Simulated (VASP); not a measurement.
# HPt3 in VASP: notebook, part 2 of 2

VASP 6.6.1. Earlier steps stand in the parts before.

## 3. Relaxation of the atoms, PBE

The input, INCAR:

```
PREC = Accurate ; ENCUT = 520
EDIFF = 1E-6 ; ISMEAR = 0
SIGMA = 0.1 ; LREAL = False
LASPH = True ; NELM = 80
ALGO = Normal ; ISIF = 2
LWAVE = False ; LCHARG = False
LDIPOL = True ; IDIPOL = 3
DIPOL = 0.5 0.5 0.338 ; GGA = PE
IBRION = 2 ; NSW = 36
EDIFFG = -0.025
```

The input, KPOINTS:

```
Automatic mesh
0
Gamma
  9 9 1
```

The input, POSCAR:

```
HPt3
1.0
    2.8071640668      0.0000000000      0.0000000000
    0.0000000000      2.8071640668      0.0000000000
    0.0000000000      0.0000000000     19.3513900635
Pt H
3 1
Selective dynamics
Direct
    0.5000000000      0.5000000000      0.2067034971  F F F
    0.0000000000      0.0000000000      0.3062505493  F F F
    0.5000000000      0.5000000000      0.4057274458  F F F
    1.0000000000      1.0000000000      0.4346659354  F F T
```

Potentials or basis: VASP PAW PBE potentials, release 64 (Pt, H).

Run with:

```
$ cat potpaw_PBE.64/Pt/POTCAR potpaw_PBE.64/H/POTCAR > POTCAR
$ mpirun -np 1 vasp_std > vasp.out
```

OUTCAR:

```text
PREC = Accurate
   ENCUT = 520
   EDIFF = 1E-6
   ISMEAR = 0
   LREAL = False
   LASPH = True
   NELM = 80
   ISIF = 2
   GGA = PE
   IBRION = 2
   NSW = 36
   EDIFFG = -0.025

 ion  position               nearest neighbor table
   1  0.500  0.500  0.207-   2 2.77   2 2.77   2 2.77   2 2.77
   2  0.000  0.000  0.306-   3 2.77   3 2.77   3 2.77   3 2.77   1 2.77   1 2.77   1 2.77   1 2.77

   3  0.500  0.500  0.406-   4 2.06   4 2.06   4 2.06   4 2.06   2 2.77   2 2.77   2 2.77   2 2.77

   4  0.000  0.000  0.435-   3 2.06   3 2.06   3 2.06   3 2.06

  LATTYP: Found a simple tetragonal cell.
 ALAT       =     2.8071640668
 C/A-ratio  =     6.8935728739

  Lattice vectors:

 A1 = (   2.8071640668,   0.0000000000,   0.0000000000)
 A2 = (   0.0000000000,   2.8071640668,   0.0000000000)
 A3 = (   0.0000000000,   0.0000000000,  19.3513900635)

Analysis of symmetry for initial positions (statically):
=====================================================================
 Subroutine PRICEL returns:
 Original cell was already a primitive cell.

 Routine SETGRP: Setting up the symmetry group for a
 simple tetragonal supercell.

 Subroutine GETGRP returns: Found  8 space group operations
 (whereof  8 operations were pure point group operations)
 out of a pool of 16 trial point group operations.

The static configuration has the point symmetry C_4v.

Analysis of symmetry for dynamics (positions and initial velocities):
=====================================================================
 Subroutine PRICEL returns:
 Original cell was already a primitive cell.

 Routine SETGRP: Setting up the symmetry group for a
 simple tetragonal supercell.

 Subroutine GETGRP returns: Found  8 space group operations
 (whereof  8 operations were pure point group operations)
 out of a pool of 16 trial point group operations.

The dynamic configuration has the point symmetry C_4v.

Analysis of constrained symmetry for selective dynamics:
=====================================================================
 Subroutine PRICEL returns:
 Original cell was already a primitive cell.

 Routine SETGRP: Setting up the symmetry group for a
 simple tetragonal supercell.

 Subroutine GETGRP returns: Found  8 space group operations
 (whereof  8 operations were pure point group operations)
 out of a pool of 16 trial point group operations.

The constrained configuration has the point symmetry C_4v.

 Subroutine INISYM returns: Found  8 space group operations
 (whereof  8 operations are pure point group operations),
 and found     1 'primitive' translations

----------------------------------------------------------------------------------------

                                     Primitive cell

  volume of cell :     152.4922

  direct lattice vectors                    reciprocal lattice vectors
     2.807164067  0.000000000  0.000000000     0.356231405  0.000000000  0.000000000
     0.000000000  2.807164067  0.000000000     0.000000000  0.356231405  0.000000000
[... 66 lines left out ...]
   ions per type =               3   1
   NGX,Y,Z   is equivalent  to a cutoff of  14.21, 14.21, 12.37 a.u.
   NGXF,Y,Z  is equivalent  to a cutoff of  28.43, 28.43, 24.74 a.u.
 SYSTEM =  unknown system
   PREC   = accura    normal or accurate (medium, high low for compatibility)
   ISTART =      0    job   : 0-new  1-cont  2-samecut
   ICHARG =      2    charge: 1-file 2-atom 10-const
   ISPIN  =      1    spin polarized calculation?
   LNONCOLLINEAR =      F non collinear calculations
   LSORBIT =      F    spin-orbit coupling
   LASPH  =      T    aspherical Exc in radial PAW
   ENCUT  =  520.0 eV  38.22 Ry    6.18 a.u.   5.22  5.22 35.98*2*pi/ulx,y,z
   NELM   =     80;   NELMIN=  2; NELMDL= -5     # of ELM steps
   EDIFF  = 0.1E-05   stopping-criterion for ELM
   LREAL  =      F    real-space projection
   EDIFFG = -.3E-01   stopping-criterion for IOM
   NSW    =     36    number of steps for IOM
   IBRION =      2    ionic relax: 0-MD 1-quasi-New 2-CG
   NFREE  =      1    steps in history (QN), initial steepest desc. (CG)
   ISIF   =      2    stress and relaxation
   ISYM   =      2    0-nonsym 1-usesym 2-fastsym
   POTIM  = 0.5000    time-step for ionic-motion
   TEBEG  =    0.0;   TEEND  =   0.0 temperature during run
   PSTRESS=    0.0 pullay stress
   NELECT =      31.0000    total number of electrons
   NUPDOWN=      -1.0000    fix difference up-down
   EMIN   =  10.00;   EMAX   =-10.00  energy-range for DOS
   EFERMI =   0.00;   METHOD = LEGACY
   ISMEAR =     0;   SIGMA  =   0.10  broadening in eV -4-tet -1-fermi 0-gaus
   EFERMI_NEDOS =   21; number of points for ismear=-14 and -15
   IALGO  =     38    algorithm
   IMIX   =      4    mixing-type and parameters
     AMIX     =   0.40;   BMIX     =  1.00
     AMIX_MAG =   1.60;   BMIX_MAG =  1.00
  volume/ion in A,a.u.               =      38.12       257.27
  Fermi-wavevector in a.u.,A,eV,Ry     =   0.962601  1.819051 12.607158  0.926600
  Thomas-Fermi vector in A             =   2.092074
   LORBIT       =      0    0 simple, 1 ext, 2 COOP (PROOUT), +10 PAW based schemes
   GGA     = PE    functional components
   LHFCALC =     F    Hartree Fock is set to
   AEXX    =    0.0000 exact exchange contribution
   IVDW    =     0    specifies the selected vdW correction
   LEPSILON=     F    determine dielectric tensor
   LRPA    =     F    only Hartree local field effects (RPA)
 conjugate gradient relaxation of ions
 non-spin polarized calculation
 Gauss-broadening in eV      SIGMA  =   0.10
  energy-cutoff  :      520.00
  volume of cell :      152.49
 maximum number of plane-waves:      4159
 NGX is ok and might be reduce to    24

 dipolmoment           0.000000      0.000000      0.016407 electrons x Angstroem

--------------------------------------- Ionic step        1  -------------------------------------------

 number of electron      30.9999998 magnetization

 Free energy of the ion-electron system (eV)
  ---------------------------------------------------
  ext. energy  EPLUGINS =         0.00000000
  ---------------------------------------------------
  free energy    TOTEN  =       -20.09617220 eV

  energy without entropy =      -20.06346845  energy(sigma->0) =      -20.07982032

------------------------ aborting loop because EDIFF is reached ----------------------------------------

 vacuum level on the upper side and lower side of the slab       (xc-potential included)        -0.332        -0.032

  FORCE on cell =-STRESS in cart. coord.  units (eV):
  Direction    XX          YY          ZZ          XY          YZ          ZX
  --------------------------------------------------------------------------------------
  -------------------------------------------------------------------------------------
  Total       -2.5933106     -2.5933106      1.9610474      0.0000000     -0.0000000      0.0000000
  in kB      -27.2469163    -27.2469163     20.6039706      0.0000000     -0.0000000      0.0000000
  external PRESSURE =     -11.2966207 kB  Pullay stress =       0.0000000 kB
[... 101 lines left out ...]
--------------------------------------- Ionic step        4  -------------------------------------------

 number of electron      30.9999999 magnetization

 dipolmoment           0.000000      0.000000     -0.012606 electrons x Angstroem

 Free energy of the ion-electron system (eV)
  ---------------------------------------------------
  ext. energy  EPLUGINS =         0.00000000
  ---------------------------------------------------
  free energy    TOTEN  =       -20.09685838 eV

  energy without entropy =      -20.06421957  energy(sigma->0) =      -20.08053898

 E-fermi :  -0.4573     XC(G=0):  -5.1414

 val. band max:       -0.4617417093   @ k =   0.4444   0.2222   0.0000
 cond. band min:      -0.4521542384   @ k =   0.1111   0.1111   0.0000
 fundamental gap:      0.0095874709
 Fermi energy:        -0.4572698975

 k-point     1 :       0.0000    0.0000    0.0000
  band No.  band energies     occupation
      1     -10.4906      2.00000
      2      -8.3757      2.00000
      3      -6.6588      2.00000
      4      -6.5191      2.00000
      5      -5.3470      2.00000
      6      -4.2214      2.00000
[... 319 lines left out ...]
     18       3.3549      0.00000
     19       4.9168      0.00000

------------------------ aborting loop because EDIFF is reached ----------------------------------------

 vacuum level on the upper side and lower side of the slab       (xc-potential included)        -0.149         0.133

  FORCE on cell =-STRESS in cart. coord.  units (eV):
  Direction    XX          YY          ZZ          XY          YZ          ZX
  --------------------------------------------------------------------------------------
  -------------------------------------------------------------------------------------
  Total       -2.6957440     -2.6957440      1.8714802      0.0000000      0.0000000      0.0000000
  in kB      -28.3231442    -28.3231442     19.6629226      0.0000000      0.0000000      0.0000000
  external PRESSURE =     -12.3277886 kB  Pullay stress =       0.0000000 kB
[... 19 lines left out ...]
  FREE ENERGIE OF THE ION-ELECTRON SYSTEM (eV)
  ---------------------------------------------------
  free  energy   TOTEN  =       -20.0968583828 eV

  energy  without entropy=      -20.0642195673  energy(sigma->0) =      -20.08053898

 reached required accuracy - stopping structural energy minimisation

 vacuum level on the upper side and lower side of the slab         4.984         5.274
```

OSZICAR:

```text
N       E                     dE             d eps       ncg     rms          rms(c)
DAV:   1     0.204424838743E+03    0.20442E+03   -0.13180E+04   570   0.134E+03
DAV:   2    -0.107104622013E+02   -0.21514E+03   -0.20706E+03   810   0.262E+02
DAV:   3    -0.209898381502E+02   -0.10279E+02   -0.97526E+01   679   0.588E+01
[... 41 lines left out ...]
DAV:   2    -0.200968862875E+02   -0.55681E-04   -0.46493E-04   657   0.176E-01    0.486E-02
DAV:   3    -0.200969492358E+02   -0.62948E-04   -0.80550E-04   670   0.260E-01    0.949E-02
DAV:   4    -0.200968668689E+02    0.82367E-04   -0.36457E-04   640   0.190E-01    0.255E-02
DAV:   5    -0.200968585911E+02    0.82778E-05   -0.39657E-05   651   0.597E-02    0.497E-03
DAV:   6    -0.200968583828E+02    0.20830E-06   -0.19272E-06   387   0.120E-02
   4 F= -.20096858E+02 E0= -.20080539E+02  d E =-.686183E-03
```

CONTCAR:

```text
HPt3
   1.00000000000000
     2.8071640668000000    0.0000000000000000    0.0000000000000000
     0.0000000000000000    2.8071640668000000    0.0000000000000000
     0.0000000000000000    0.0000000000000000   19.3513900634999985
  Pt              H
     3     1
Selective dynamics
Direct
     0.5000000000000000    0.5000000000000000    0.2067034971000012   F   F   F
     0.0000000000000000    0.0000000000000000    0.3062505493000032   F   F   F
     0.5000000000000000    0.5000000000000000    0.4057274457999966   F   F   F
     0.0000000000000000    0.0000000000000000    0.4361036552827058   F   F   T

  0.00000000E+00  0.00000000E+00  0.00000000E+00
  0.00000000E+00  0.00000000E+00  0.00000000E+00
  0.00000000E+00  0.00000000E+00  0.00000000E+00
  0.00000000E+00  0.00000000E+00  0.00000000E+00
```

Run time: 2.1 min. Hardware: 1 thread of Intel Xeon Platinum 8259CL at 2.50GHz (Skylake/Cascade Lake), shared host; peak memory 0.29 GiB.

What came out:

```
Free energy               : -20.0969 eV
Energy gained by relaxing : 0.2 meV/atom
Ionic steps               : 4
Band gap on the k mesh    : zero (an odd number of electrons rules out a gap without spin polarisation)
```

Step by step:
```csv
step,energy change (eV),largest force on free atoms (eV/Å),pressure (GPa)
1,0.0000,0.0577,-1.13
2,-0.0002,0.0511,-1.14
3,-0.0005,0.0314,-1.17
4,-0.0007,0.0087,-1.23
```

Final structure:
```
CELL_PARAMETERS angstrom
2.80716 0.00000 0.00000
0.00000 2.80716 0.00000
0.00000 0.00000 19.35139
ATOMIC_POSITIONS crystal
Pt 0.50000 0.50000 0.20670
Pt 0.00000 0.00000 0.30625
Pt 0.50000 0.50000 0.40573
H 0.00000 0.00000 0.43610
```

Caveat: spin-orbit coupling is left out, which moves the levels of the heavy elements.
